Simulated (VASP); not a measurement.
# LiH16ClO8 in VASP: further runs, part 2 of 2

VASP 6.6.1. Earlier steps stand in the parts before.

### 3 Single point, PBE+D3(BJ)

This run uses another cell than the first one, of 11.30 Å³/atom.

The input, INCAR:

```
SYSTEM = LiH16ClO8
ALGO = Normal ; EDIFF = 1E-6
ENCUT = 650 ; GGA = PE
GGA_COMPAT = .FALSE. ; ISIF = 2
ISMEAR = -1 ; IVDW = 12
LASPH = .TRUE. ; LCHARG = .FALSE.
LREAL = .FALSE. ; LWAVE = .FALSE.
NBANDS = 56 ; NELM = 120
PREC = Accurate ; SIGMA = 0.05
```

The input, KPOINTS:

```
k-points
0
G
  1 1 1
  0 0 0
```

The input, POSCAR:

```
LiH16ClO8
1.0
    6.6673930000      0.2555070000     -0.1600750000
    0.2555070000      6.7686190000      0.0292700000
   -0.1600750000      0.0292700000      6.5246420000
O H Li Cl
8 16 1 1
Direct
    0.8288527154      1.0148711847      0.3397999950
   -0.0145506341      0.1182135899      0.9045110361
    0.4520137148      0.0738333336     -0.0561111255
    0.7880358501      0.6491584535      0.0425378083
    0.5738151360      0.3074158501      0.5297387038
    0.4691523445      0.7977306804      0.2901691747
    0.3663225384      0.5936758848      0.8177708734
    0.8640093247      0.4831401210      0.6917720208
    0.7459074554      0.9070999415      0.3075341637
    0.8800425262      1.0579874568      0.2162272680
   -0.0123404750      0.2455842455      0.8331700571
   -0.0789623672      0.0361419644      0.8043816387
    0.4872763257      0.1311955658     -0.1850123480
    0.3065502325      0.0405470002     -0.0571549799
    0.8892648469      0.5663359811      0.1391911489
    0.8352046282      0.6207279013     -0.0878474750
    0.4403573920      0.3459074775      0.4567707313
    0.6544141376      0.2093864753      0.4487643308
    0.3798178662      0.6870871555      0.3014247071
    0.3797491764      0.9088140428      0.3401240041
    0.2672335014      0.5319994342      0.9025791422
    0.4078315149      0.4778481523      0.7319477474
    0.9619654185      0.4932333399      0.5911358316
    0.7413932651      0.4427660351      0.6134005153
    0.5224405292      0.7301482759      1.0118652070
    0.1604357782      0.4762521974      0.3121921257
```

Potentials or basis: VASP PAW PBE potentials, release 64 (O, H, Li_sv, Cl).

The run is started by

```console
$ cat potpaw_PBE.64/O/POTCAR potpaw_PBE.64/H/POTCAR potpaw_PBE.64/Li_sv/POTCAR potpaw_PBE.64/Cl/POTCAR > POTCAR
$ mpirun -np 1 vasp_gam > vasp.out
```

OUTCAR:

```text
SYSTEM = LiH16ClO8
   EDIFF = 1E-6
   ENCUT = 650
   GGA = PE
   ISIF = 2
   ISMEAR = -1
   IVDW = 12
   LASPH = .TRUE.
   LREAL = .FALSE.
   NELM = 120
   PREC = Accurate
 IVDW          = 12

 ion  position               nearest neighbor table
   1  0.829  0.015  0.340-  10 0.94   9 0.97
   2  0.985  0.118  0.905-  12 0.97  11 0.98
   3  0.452  0.074  0.944-  13 0.97  14 1.01
   4  0.788  0.649  0.043-  16 0.94  15 1.03  25 1.82
   5  0.574  0.307  0.530-  18 0.99  17 1.00
   6  0.469  0.798  0.290-  20 0.99  19 1.00  25 1.92
   7  0.366  0.594  0.818-  21 1.00  22 1.00  25 1.89
   8  0.864  0.483  0.692-  23 0.95  24 1.00
   9  0.746  0.907  0.308-   1 0.97
  10  0.880  0.058  0.216-   1 0.94
  11  0.988  0.246  0.833-   2 0.98
  12  0.921  0.036  0.804-   2 0.97
  13  0.487  0.131  0.815-   3 0.97
  14  0.307  0.041  0.943-   3 1.01
[... 8 lines left out ...]
  23  0.962  0.493  0.591-   8 0.95
  24  0.741  0.443  0.613-   8 1.00
  25  0.522  0.730  0.012-   4 1.82   7 1.89   6 1.92
  26  0.160  0.476  0.312-

  LATTYP: Found a triclinic cell.
 ALAT       =     9.1415951305
 B/A-ratio  =     0.7409541732
 C/A-ratio  =     0.7139531863
 COS(alpha) =     0.0078761788
 COS(beta)  =     0.0411038857
 COS(gamma) =     0.6855879708

  Lattice vectors:

 A1 = (   6.4118860000,  -6.5131120000,  -0.1893450000)
 A2 = (  -0.2555070000,  -6.7686190000,  -0.0292700000)
 A3 = (   0.1600750000,  -0.0292700000,  -6.5246420000)

Analysis of symmetry for initial positions (statically):
=====================================================================
 Subroutine PRICEL returns:
 Original cell was already a primitive cell.

 Routine SETGRP: Setting up the symmetry group for a
 triclinic supercell.

 Subroutine GETGRP returns: Found  1 space group operations
[... 161 lines left out ...]
     AMIX_MAG =   1.60;   BMIX_MAG =  1.00
  volume/ion in A,a.u.               =      11.30        76.27
  Fermi-wavevector in a.u.,A,eV,Ry     =   1.033824  1.953645 14.541810  1.068793
  Thomas-Fermi vector in A             =   2.168090
   LORBIT       =      0    0 simple, 1 ext, 2 COOP (PROOUT), +10 PAW based schemes
   GGA     = PE    functional components
   LHFCALC =     F    Hartree Fock is set to
   AEXX    =    0.0000 exact exchange contribution
   IVDW    =    12    specifies the selected vdW correction
   LEPSILON=     F    determine dielectric tensor
   LRPA    =     F    only Hartree local field effects (RPA)
 non-spin polarized calculation
  energy-cutoff  :      650.00
  volume of cell :      293.84
 maximum number of plane-waves:      5533
 NGX is ok and might be reduce to    54

 number of electron      74.0000005 magnetization

 Free energy of the ion-electron system (eV)
  ---------------------------------------------------
  ext. energy  EPLUGINS =         0.00000000
  ---------------------------------------------------
  free energy    TOTEN  =      -123.97655992 eV

  energy without entropy =     -123.97655992  energy(sigma->0) =     -123.97655992

 E-fermi :  -1.8444     XC(G=0):  -6.7611

 val. band max:       -3.2046267024   @ k =   0.0000   0.0000   0.0000
 cond. band min:       1.1599656210   @ k =   0.0000   0.0000   0.0000
 fundamental gap:      4.3645923234
 Fermi energy:        -1.8444398075

 k-point     1 :       0.0000    0.0000    0.0000
  band No.  band energies     occupation
      1     -45.6619      2.00000
      2     -22.5968      2.00000
      3     -22.4061      2.00000
      4     -22.2981      2.00000
      5     -21.9205      2.00000
      6     -21.8112      2.00000
[... 41 lines left out ...]
     48       6.6262      0.00000
     49       6.7881      0.00000
 [bands above 49 left out]

------------------------ aborting loop because EDIFF is reached ----------------------------------------

 Edisp (eV)   -1.05095

 E8    (eV) :    -0.2477

  FORCE on cell =-STRESS in cart. coord.  units (eV):
  Direction    XX          YY          ZZ          XY          YZ          ZX
  --------------------------------------------------------------------------------------
  -------------------------------------------------------------------------------------
  Total      -1.92498    -1.93033     3.13760     1.55744     1.21298    -1.37815
  in kB     -10.49595   -10.52509    17.10774     8.49193     6.61374    -7.51433
  external pressure =       -1.30 kB  Pullay stress =        0.00 kB

 VOLUME and BASIS-vectors are now :
 -----------------------------------------------------------------------------
  energy-cutoff  :      650.00
  volume of cell :      293.84
      direct lattice vectors                 reciprocal lattice vectors
     6.667393000  0.255507000 -0.160075000     0.150290824 -0.005689348  0.003712745
     0.255507000  6.768619000  0.029270000    -0.005689348  0.147958865 -0.000803336
    -0.160075000  0.029270000  6.524642000     0.003712745 -0.000803336  0.153359806

 POSITION                                       TOTAL-FORCE (eV/Angst)
 -----------------------------------------------------------------------------------
      5.47569      0.32238      2.08483        -0.636759      0.166088      2.022048
      6.45579      1.07841      5.74733         0.527205     -0.249821      0.327772
      2.88152      0.64287      6.08834        -0.988420     -1.086511      0.774740
      5.41320      4.59650      0.17040         0.477549     -0.269524      3.314265
      3.81960      2.24290      3.37350        -1.033133     -0.050365      0.087790
      3.28540      5.52790      1.84150        -1.051519      0.419263      0.446508
[... 18 lines left out ...]
      3.66797      5.07593      0.01516         0.191423      0.599337     -0.088860
      1.14140      3.27370      2.02520         0.179905     -0.122060     -0.051186
 -----------------------------------------------------------------------------------
    total drift:                                0.002730     -0.002001      0.000585

  FREE ENERGIE OF THE ION-ELECTRON SYSTEM (eV)
  ---------------------------------------------------
  free  energy   TOTEN  =      -125.0275090003 eV

  energy  without entropy=     -125.0275090003  energy(sigma->0) =     -125.02750900
```

Run time: 40 s. Hardware: 1 thread of Intel Xeon 8481C, shared host; peak memory 0.42 GiB.

Results:

| Item | Value |
| --- | --- |
| Free energy | -125.0275 eV |
| Pressure | -0.1 GPa |
| Largest force | 3.359 eV/Å |
| Dispersion energy per atom | -0.040 eV |

Forces in eV/Å, atoms in the order of the input:
```
O   -0.637  0.166  2.022
O    0.527 -0.250  0.328
O   -0.988 -1.087  0.775
O    0.478 -0.270  3.314
O   -1.033 -0.050  0.088
O   -1.052  0.419  0.447
O   -0.787 -1.558  0.065
O   -0.278 -0.019  0.725
H   -0.136 -0.297 -0.261
H    0.612  0.462 -1.661
H   -0.416  0.311 -0.055
H   -0.073 -0.194 -0.161
H   -0.422 -0.012 -0.353
H    1.233  0.996 -0.625
H   -0.974  1.053 -0.768
H    0.806 -0.772 -2.492
H    0.585 -0.235 -0.271
H   -0.002 -0.253 -0.258
H   -0.070 -0.224  0.364
H    0.607 -0.401 -0.388
H    0.360  0.541 -0.193
H    0.194  0.979  0.387
H    0.995  0.322 -1.107
H    0.101 -0.104  0.219
Li   0.191  0.599 -0.089
Cl   0.180 -0.122 -0.051
```

Caveat: the k points lie up to 0.96 Å⁻¹ apart, too coarse for converged energies, forces and pressures; the atoms stand as in a frame of molecular dynamics.
